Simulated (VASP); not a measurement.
# Zn (Fd-3m) in VASP: notebook, part 2 of 3

VASP 6.6.1. The steps go on from the part before.

## (4) Electric field gradients, PBE

This run uses another cell than the first one, of 24.61 Å³/atom, 1.053 times its volume.

INCAR

```
PREC = Accurate
ENCUT = 520
EDIFF = 1E-8
ISMEAR = -1
SIGMA = 0.05
LREAL = F
LASPH = T
NELM = 100
ALGO = Normal
ISIF = 2
LWAVE = F
LCHARG = F
GGA = PE
LEFG = T
NBANDS = 19
```

KPOINTS

```
regular mesh
0
Gamma
  11 11 11
```

POSCAR

```
Zn
1.0
    0.0000000000      2.9088993262      2.9088993262
    2.9088993262      0.0000000000      2.9088993262
    2.9088993262      2.9088993262      0.0000000000
Zn
2
Direct
    0.0000000000      0.0000000000      0.0000000000
    0.2500000000      0.2500000000      0.2500000000
```

Potentials or basis: VASP PAW PBE potentials, release 64 (Zn).

On the command line:

```
$ cat potpaw_PBE.64/Zn/POTCAR > POTCAR
$ mpirun -np 1 vasp_std > vasp.out
```

OUTCAR:

```text
PREC = Accurate
   ENCUT = 520
   EDIFF = 1E-8
   ISMEAR = -1
   LREAL = F
   LASPH = T
   NELM = 100
   ISIF = 2
   GGA = PE

 ion  position               nearest neighbor table
   1  0.000  0.000  0.000-   2 2.52   2 2.52   2 2.52   2 2.52
   2  0.250  0.250  0.250-   1 2.52   1 2.52   1 2.52   1 2.52

  LATTYP: Found a face centered cubic cell.
 ALAT       =     5.8177986524

  Lattice vectors:

 A1 = (   0.0000000000,   2.9088993262,   2.9088993262)
 A2 = (   2.9088993262,   0.0000000000,   2.9088993262)
 A3 = (   2.9088993262,   2.9088993262,   0.0000000000)

Analysis of symmetry for initial positions (statically):
=====================================================================
 Subroutine PRICEL returns:
 Original cell was already a primitive cell.

 Routine SETGRP: Setting up the symmetry group for a
 face centered cubic supercell.

 Subroutine GETGRP returns: Found 48 space group operations
 (whereof 24 operations were pure point group operations)
 out of a pool of 48 trial point group operations.

The static configuration has the point symmetry T_d .
 The point group associated with its full space group is O_h .

Analysis of symmetry for dynamics (positions and initial velocities):
=====================================================================
 Subroutine PRICEL returns:
 Original cell was already a primitive cell.

 Routine SETGRP: Setting up the symmetry group for a
 face centered cubic supercell.

 Subroutine GETGRP returns: Found 48 space group operations
 (whereof 24 operations were pure point group operations)
 out of a pool of 48 trial point group operations.

[... 147 lines left out ...]

 E-fermi :   0.3049     XC(G=0):  -8.9595

 val. band max:        0.2862960136   @ k =  -0.3636   0.4545   0.1818
 cond. band min:       0.3433392600   @ k =   0.2727   0.0000   0.0000
 fundamental gap:      0.0570432463
 Fermi energy:         0.3049159573

 k-point     1 :       0.0000    0.0000    0.0000
  band No.  band energies     occupation
      1      -7.2530      2.00000
      2      -7.2409      2.00000
      3      -7.2409      2.00000
      4      -7.2409      2.00000
      5      -7.2008      2.00000
      6      -7.2008      2.00000
[... 505 lines left out ...]
      6      -6.9265      2.00000
[... 11 lines left out ...]
     18       9.0043      0.00000
     19      10.2929      0.00000

 [... further k-points ...]
[... 5 lines left out ...]
  --------------------------------------------------------------------------------------
  -------------------------------------------------------------------------------------
  Total        0.0528297      0.0528297      0.0528297      0.0000000     -0.0000000      0.0000000
  in kB        1.7193824      1.7193824      1.7193824      0.0000000     -0.0000000      0.0000000
  external PRESSURE =       1.7193824 kB  Pullay stress =       0.0000000 kB

 VOLUME and BASIS-vectors are now :
 -----------------------------------------------------------------------------
  energy-cutoff  :      520.00
  volume of cell :       49.23
      direct lattice vectors                 reciprocal lattice vectors
     0.000000000  2.908899326  2.908899326    -0.171886320  0.171886320  0.171886320
     2.908899326  0.000000000  2.908899326     0.171886320 -0.171886320  0.171886320
     2.908899326  2.908899326  0.000000000     0.171886320  0.171886320 -0.171886320

 POSITION                                       TOTAL-FORCE (eV/Angst)
 -----------------------------------------------------------------------------------
      0.00000      0.00000      0.00000         0.000000      0.000000      0.000000
      1.45445      1.45445      1.45445        -0.000000     -0.000000     -0.000000
 -----------------------------------------------------------------------------------
    total drift:                               -0.000000      0.000000      0.000000

  FREE ENERGIE OF THE ION-ELECTRON SYSTEM (eV)
  ---------------------------------------------------
  free  energy   TOTEN  =        -1.2845772381 eV

  energy  without entropy=       -1.2777269616  energy(sigma->0) =       -1.28115210

 Electric field gradients (V/A^2)
---------------------------------------------------------------------
 ion       V_xx      V_yy      V_zz      V_xy      V_xz      V_yz
---------------------------------------------------------------------
   1      -0.000     0.000     0.000     0.004     0.004     0.004
   2      -0.000     0.000     0.000     0.004     0.004     0.004
---------------------------------------------------------------------

 Electric field gradients after diagonalization (V/A^2)
 (convention: |V_zz| > |V_xx| > |V_yy|)
----------------------------------------------------------------------
 ion       V_xx      V_yy      V_zz     asymmetry (V_yy - V_xx)/ V_zz
----------------------------------------------------------------------
   1      -0.004    -0.004     0.009       0.000
   2      -0.004    -0.004     0.009       0.000
----------------------------------------------------------------------

           NMR quadrupolar parameters

 Cq : quadrupolar parameter    Cq=e*Q*V_zz/h
 eta: asymmetry parameters     (V_yy - V_xx)/ V_zz
 Q  : nuclear electric quadrupole moment in mb (millibarn)
----------------------------------------------------------------------
 ion       Cq(MHz)       eta       Q (mb)
----------------------------------------------------------------------
   1       0.000       0.000       1.000
   2       0.000       0.000       1.000
----------------------------------------------------------------------
```

Wall time 46 s (1 thread of Intel Xeon Platinum 8488C (Sapphire Rapids), shared host); peak memory 0.19 GiB.

Results:

| Property | Result |
| --- | --- |
| Free energy | -1.2846 eV |
| Pressure | 0.2 GPa |
| Band gap on the k mesh | zero (band 12 reaches 5.49 eV, above the bottom of band 13 at -0.35 eV) |

Levels at points of the mesh, in eV from the Fermi level:
```tsv
k point	band 9	band 10	band 11	band 12	band 13	band 14	band 15	band 16
(0.00, 0.00, 0.00)	-6.96	-6.76	-6.76	5.18	5.18	5.18	6.66	6.66
```

Caveat: without QUAD_EFG the Cq values of the log hold for a quadrupole moment of 1 mb, not for the nuclei.

## (5) Electric field gradients, PBE (volume scaled by 1.025)

INCAR

```
PREC = Accurate
ENCUT = 520
EDIFF = 1E-8
ISMEAR = -1
SIGMA = 0.05
LREAL = False
LASPH = True
NELM = 80
ALGO = Normal
ISIF = 2
LWAVE = False
LCHARG = False
GGA = PE
LEFG = True
NBANDS = 19
```

KPOINTS is that of step 4.

POSCAR

```
Zn
1.0
    0.0000000000      2.9329409068      2.9329409068
    2.9329409068      0.0000000000      2.9329409068
    2.9329409068      2.9329409068      0.0000000000
Zn
2
Direct
    0.0000000000      0.0000000000      0.0000000000
    0.2500000000      0.2500000000      0.2500000000
```

Potentials or basis: VASP PAW PBE potentials, release 64 (Zn).

On the command line:

```
$ cat potpaw_PBE.64/Zn/POTCAR > POTCAR
$ mpirun -np 1 vasp_std > vasp.out
```

OUTCAR:

```text
PREC = Accurate
   ENCUT = 520
   EDIFF = 1E-8
   ISMEAR = -1
   LREAL = False
   LASPH = True
   NELM = 80
   ISIF = 2
   GGA = PE

 ion  position               nearest neighbor table
   1  0.000  0.000  0.000-   2 2.54   2 2.54   2 2.54   2 2.54
   2  0.250  0.250  0.250-   1 2.54   1 2.54   1 2.54   1 2.54

  LATTYP: Found a face centered cubic cell.
 ALAT       =     5.8658818136

  Lattice vectors:

 A1 = (   0.0000000000,   2.9329409068,   2.9329409068)
 A2 = (   2.9329409068,   0.0000000000,   2.9329409068)
[... 740 lines left out ...]
  FREE ENERGIE OF THE ION-ELECTRON SYSTEM (eV)
  ---------------------------------------------------
  free  energy   TOTEN  =        -1.2832523366 eV

  energy  without entropy=       -1.2757505086  energy(sigma->0) =       -1.27950142

 Electric field gradients (V/A^2)
---------------------------------------------------------------------
 ion       V_xx      V_yy      V_zz      V_xy      V_xz      V_yz
---------------------------------------------------------------------
   1       0.000    -0.000    -0.000     0.005     0.005     0.005
   2       0.000    -0.000    -0.000     0.005     0.005     0.005
---------------------------------------------------------------------

 Electric field gradients after diagonalization (V/A^2)
 (convention: |V_zz| > |V_xx| > |V_yy|)
----------------------------------------------------------------------
 ion       V_xx      V_yy      V_zz     asymmetry (V_yy - V_xx)/ V_zz
----------------------------------------------------------------------
   1      -0.005    -0.005     0.010       0.000
   2      -0.005    -0.005     0.010       0.000
----------------------------------------------------------------------

           NMR quadrupolar parameters

 Cq : quadrupolar parameter    Cq=e*Q*V_zz/h
 eta: asymmetry parameters     (V_yy - V_xx)/ V_zz
 Q  : nuclear electric quadrupole moment in mb (millibarn)
----------------------------------------------------------------------
 ion       Cq(MHz)       eta       Q (mb)
----------------------------------------------------------------------
   1       0.000       0.000       1.000
   2       0.000       0.000       1.000
----------------------------------------------------------------------
```

OSZICAR:

```text
N       E                     dE             d eps       ncg     rms          rms(c)
DAV:   1     0.118762418018E+03    0.11876E+03   -0.12443E+04  2128   0.171E+03
DAV:   2     0.496786069743E+01   -0.11379E+03   -0.11084E+03  2134   0.289E+02
DAV:   3    -0.132871909629E+01   -0.62966E+01   -0.62752E+01  2333   0.747E+01
DAV:   4    -0.138141298038E+01   -0.52694E-01   -0.52683E-01  2376   0.768E+00
DAV:   5    -0.138150383642E+01   -0.90856E-04   -0.90855E-04  2298   0.273E-01    0.215E+00
DAV:   6    -0.128722969635E+01    0.94274E-01   -0.44581E-01  2514   0.118E+01    0.164E+00
DAV:   7    -0.128440268563E+01    0.28270E-02   -0.16037E-02  2305   0.175E+00    0.819E-01
DAV:   8    -0.128318490016E+01    0.12178E-02   -0.28012E-03  2307   0.433E-01    0.407E-02
DAV:   9    -0.128324739780E+01   -0.62498E-04   -0.16809E-04  2340   0.108E-01    0.372E-02
DAV:  10    -0.128325288635E+01   -0.54886E-05   -0.23544E-05  2297   0.401E-02    0.407E-03
DAV:  11    -0.128325255372E+01    0.33263E-06   -0.33081E-07  2469   0.719E-03    0.311E-03
DAV:  12    -0.128325233700E+01    0.21672E-06   -0.30579E-07  2273   0.281E-03    0.653E-04
DAV:  13    -0.128325233664E+01    0.36880E-09   -0.18559E-09  1771   0.242E-04
   1 F= -.12832523E+01 E0= -.12795014E+01  d E =-.750183E-02
```

It took 39 s on 1 thread of Intel Xeon Platinum 8488C (Sapphire Rapids), shared host; peak memory 0.19 GiB.

Results:

- Free energy: -1.2833 eV
- Pressure: -0.5 GPa
- Band gap on the k mesh: zero (band 12 reaches 5.29 eV, above the bottom of band 13 at -0.40 eV)

Caveat: the cell differs from its parent crystal (volume scaled by 1.025); without QUAD_EFG the Cq values of the log hold for a quadrupole moment of 1 mb, not for the nuclei.

(Part 2 of 3 ends here.)
